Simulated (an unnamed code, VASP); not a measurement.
## Mg3Sb2: VASP beside the unnamed code

INCAR

```
SYSTEM = Mg3Sb2
  ALGO = Normal
  EDIFF = 1E-6
  ENCUT = 600
  GGA = PS
  GGA_COMPAT = .False.
  ISIF = 2
  ISMEAR = -1
  LASPH = .True.
  LCHARG = .False.
  LREAL = .False.
  LWAVE = .False.
  NBANDS = 16
  NELM = 120
  PREC = Accurate
  SIGMA = 0.05
```

Contents of KPOINTS:

```
k-points
0
Gamma
  7 7 4
  0 0 0
```

POSCAR

```
Mg3Sb2
1.0
    4.5820000000      0.0000000000      0.0000000000
   -2.2910000000      3.9681284001      0.0000000000
    0.0000000000      0.0000000000      7.2440000000
Sb Mg
2 3
Direct
    0.6797930000      0.3418750000      0.7606440000
    0.3351670000      0.6662370000      0.2380850000
   -0.0036720000      0.0124290000      0.0011490000
    0.6618000000      0.3271570000      0.3688740000
    0.3270500000      0.6749260000      0.6319780000
```

input.yaml

```yaml
crystal:
  lattice:
    - [4.582, 0.0, 0.0]
    - [-2.291, 3.9681284001, 0.0]
    - [0.0, 0.0, 7.244]
  atoms:
    - { symbol: Sb, position: [0.679793, 0.341875, 0.760644] }
    - { symbol: Sb, position: [0.335167, 0.666237, 0.238085] }
    - { symbol: Mg, position: [-0.003672, 0.012429, 0.001149] }
    - { symbol: Mg, position: [0.6618, 0.327157, 0.368874] }
    - { symbol: Mg, position: [0.32705, 0.674926, 0.631978] }
kpoints:
  mp_grid: { grid: [7, 7, 4] }
scf:
  occupations: { method: fermi_dirac, width: 0.05 }
hamiltonian:
  xc: pbesol
  pseudopotentials: { kind: all_electron, lapw: { basis_error: 0.001 } }
output:
  forces: true
  stress: true
  eigenvalues: true
  populations: true
```

Change from the starting cell: atoms moved at random, drawn with an rms of 0.05 Å.

Alike in both runs: task single point; functional PBEsol; k mesh 7 × 7 × 4; occupations fermi-dirac, width 0.05 eV; no spin polarisation.

|  | VASP | unnamed code |
| --- | --- | --- |
| version | VASP 6.6.1 | unnamed code |
| potentials or method | VASP PAW PBE potentials, release 64 (Sb, Mg), cutoff 600 eV | all-electron LAPW, scalar-relativistic |

|  | VASP | unnamed code | unnamed code less VASP |
| --- | --- | --- | --- |
| gap on the k mesh at the Fermi level (eV) | 0.38 | 0.39 | +0.011 |
| least direct gap on the mesh (eV) | 1.15 | 1.14 | -0.009 |
| pressure (GPa) | -0.1 | -0.2 | -0.14 |
| traceless stress, the component that is largest in VASP (GPa) | 0.45 | 0.44 | -0.004 |
| rms of the force components (eV/Å) | 0.277 | 0.267 | -0.0096 |

VASP's potentials were made for PBE, not for PBEsol. Atom by atom the forces differ by 0.010 eV/Å (rms over components). The unnamed code ran all-electron here, and VASP with PAW potentials.

Spin-orbit coupling is off throughout.

Run times:

- unnamed code: 55 s of wall time on 4 threads of an Arm Neoverse V1, started by `dft run input.yaml --threads 4 --pin off --max-ram 12288MiB --backend cpu --events-out ev --progress --plain --runs-dir out`.

Each time is that of a single run on a shared host, so it is rough. A time includes anything else that the run computed. The unnamed code was a development build.
